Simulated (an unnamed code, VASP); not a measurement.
One calculation of TiSn2Te3, two programs

INCAR

```
SYSTEM = TiSn2Te3
PREC     = Accurate       ! precision mode
ENCUT    = 600            ! plane-wave cutoff, eV
EDIFF    = 1E-7           ! SCF threshold, eV
ISMEAR   = 0              ! smearing method
SIGMA    = 0.1            ! smearing width, eV
LREAL    = .FALSE.        ! projectors in reciprocal space
LASPH    = .TRUE.         ! aspherical terms in the spheres
NELM     = 100            ! most SCF steps
ALGO     = Normal         ! electronic algorithm
ISIF     = 3              ! what is computed and relaxed
LWAVE    = .FALSE.        ! write WAVECAR
LCHARG   = .FALSE.        ! write CHGCAR
GGA      = PE             ! functional
IBRION   = 2              ! ionic algorithm
NSW      = 90             ! ionic steps
EDIFFG   = -0.04          ! ionic threshold
```

The input KPOINTS:

```
regular mesh
0
G
  3 3 6
  0 0 0
```

POSCAR

```
TiSn2Te3
1.0
    7.0810441100      0.0000000000      0.0000000000
   -3.5405220600      6.1323640900      0.0000000000
    0.0000000000      0.0000000000      3.7060282600
Ti Sn Te
1 2 3
Direct
    0.0000000000      0.0000000000      0.0000000000
    0.3333333300      0.6666666700      0.0000000000
    0.6666666700      0.3333333300      0.0000000000
    0.5000000000      0.0000000000      0.5000000000
    0.5000000000      0.5000000000      0.5000000000
    0.0000000000      0.5000000000      0.5000000000
```

Input for the unnamed code:

```yaml
crystal:
  lattice:
    - [7.08104411, 0.0, 0.0]
    - [-3.54052206, 6.13236409, 0.0]
    - [0.0, 0.0, 3.70602826]
  atoms:
    - { symbol: Ti, position: [0.0, 0.0, 0.0] }
    - { symbol: Sn, position: [0.33333333, 0.66666667, 0.0] }
    - { symbol: Sn, position: [0.66666667, 0.33333333, 0.0] }
    - { symbol: Te, position: [0.5, 0.0, 0.5] }
    - { symbol: Te, position: [0.5, 0.5, 0.5] }
    - { symbol: Te, position: [0.0, 0.5, 0.5] }
basis:
  ecutwfc: 420
kpoints:
  mp_grid: { grid: [3, 3, 6] }
hamiltonian:
  xc: pbe
scf:
  occupations: { method: gaussian, width: 0.1 }
  lower_state_search: "off"
output:
  forces: true
  stress: true
  eigenvalues: true
relax:
  adjacent_minimum: "off"
  f_tol: 0.04
  max_steps: 70
  cell: { stress_tol: 0.4 }
```

Change from the starting cell: species swapped into the EuB2Rh3 type (P6/mmm, No. 191).

Alike in both runs: task relaxation of cell and atoms; functional PBE; k mesh 3 × 3 × 6; occupations gaussian, width 0.1 eV; no spin polarisation.

|  | VASP | unnamed code |
| --- | --- | --- |
| version | VASP 6.6.1 | unnamed code |
| potentials or method | VASP PAW PBE potentials, release 64 (Ti_sv, Sn_d, Te), cutoff 600 eV | scalar-relativistic, plane waves, PAW |
| valence electrons in the cell | 58 | 88 |

```tsv
	VASP	unnamed code	unnamed code less VASP
gap on the k mesh at the Fermi level, each at its own relaxed structure (eV)	none	none	-
relaxed volume (Å³/atom)	36.10	35.69	-0.406
relaxed cell length with the largest relative difference (Å)	7.891	7.852	-0.0389
```

A gap of «none» marks a metal or a gap that the smearing closes. VASP's potentials hold 58 valence electrons a cell and the unnamed code's 88, so a difference there can come from the potentials and not from the codes.

Spin-orbit coupling is off throughout. Noted on VASP's run: the volume moved by over 15 %.

Run times:

|  | unnamed code | VASP |
| --- | --- | --- |
| wall time | 21 s | not given |
| run on | 1 thread | 1 core |
| processor | AMD EPYC 9R45 (Zen 5) | Intel Xeon Platinum 8488C (Sapphire Rapids) |
| launch command | `dft run input.yaml --threads 1 --pin off --max-ram 2560MiB --backend cpu --events-out ev --progress --plain --runs-dir out` | `mpirun -np 1 vasp_std > vasp.out` |

Each run was timed once on a host shared with other jobs, which can slow it. The unnamed code's time covers its whole relaxation, of 6 steps. The unnamed code was a development build. These times show the scale of the cost.
